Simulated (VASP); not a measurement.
Set up this calculation in VASP 6.6.1, as the native input.

```yaml
Task: relaxation of cell and atoms
Functional: PBE
Potentials_or_basis: VASP PAW PBE potentials, release 64 (Ba_sv, Zr_sv, O)
Cutoff: 600 eV
k_mesh: 6 × 6 × 6
Occupations: gaussian, width 0.02 eV
Spin: no spin polarisation
Dipole_correction: no
Further_INCAR_settings: ALGO = Normal; EDIFF = 1e-07; IBRION = 2; EDIFFG = -0.002; NSW = 100; ISIF = 3
```

The structure of BaZrO3 lies in POSCAR:

```
BaZrO3
1.0
    4.2123871500      0.0000000000      0.0000000000
    0.0000000000      4.2123871500      0.0000000000
    0.0000000000      0.0000000000      4.2123871500
Ba Zr O
1 1 3
Direct
    0.5000000000      0.5000000000      0.5000000000
    0.0000000000      0.0000000000      0.0000000000
    0.5000000000      0.0000000000      0.0000000000
    0.0000000000      0.5000000000      0.0000000000
    0.0000000000      0.0000000000      0.5000000000
```

The input as run:

INCAR

```
SYSTEM = BaZrO3
ALGO = Normal
EDIFF = 1E-7
EDIFFG = -0.002
ENCUT = 600
GGA = PE
GGA_COMPAT = .FALSE.
IBRION = 2
ISIF = 3
ISMEAR = 0
LASPH = .TRUE.
LCHARG = .FALSE.
LREAL = .FALSE.
LWAVE = .FALSE.
NELM = 120
NELMIN = 4
NSW = 100
PREC = Accurate
SIGMA = 0.02
```

KPOINTS

```
k-points
0
G
  6 6 6
  0 0 0
```

Potentials or basis: VASP PAW PBE potentials, release 64 (Ba_sv, Zr_sv, O).

Run with:

```sh
$ cat potpaw_PBE.64/Ba_sv/POTCAR potpaw_PBE.64/Zr_sv/POTCAR potpaw_PBE.64/O/POTCAR > POTCAR
$ mpirun -np 1 vasp_std > vasp.out
```

It gave:

| Item | Value |
| --- | --- |
| Relaxed volume | 15.19 Å³/atom |
| Relaxed cell | a = 4.235 Å, b = 4.235 Å, c = 4.235 Å, α = 90.00°, β = 90.00°, γ = 90.00° |
| Space group after relaxing (to 0.1 Å) | Pm-3m (No. 221) |
| Energy gained by relaxing | 1.8 meV/atom |
| Ionic steps | 3 |
| Pressure after relaxing | 0.0 GPa |
| Band gap on the k mesh | 3.12 eV (least direct gap 3.38 eV) |

Caveat: spin-orbit coupling is left out, which moves the levels of the heavy elements.

Run time: 80 s on 1 thread of Intel Xeon 8481C (shared host), peak memory 0.25 GiB.
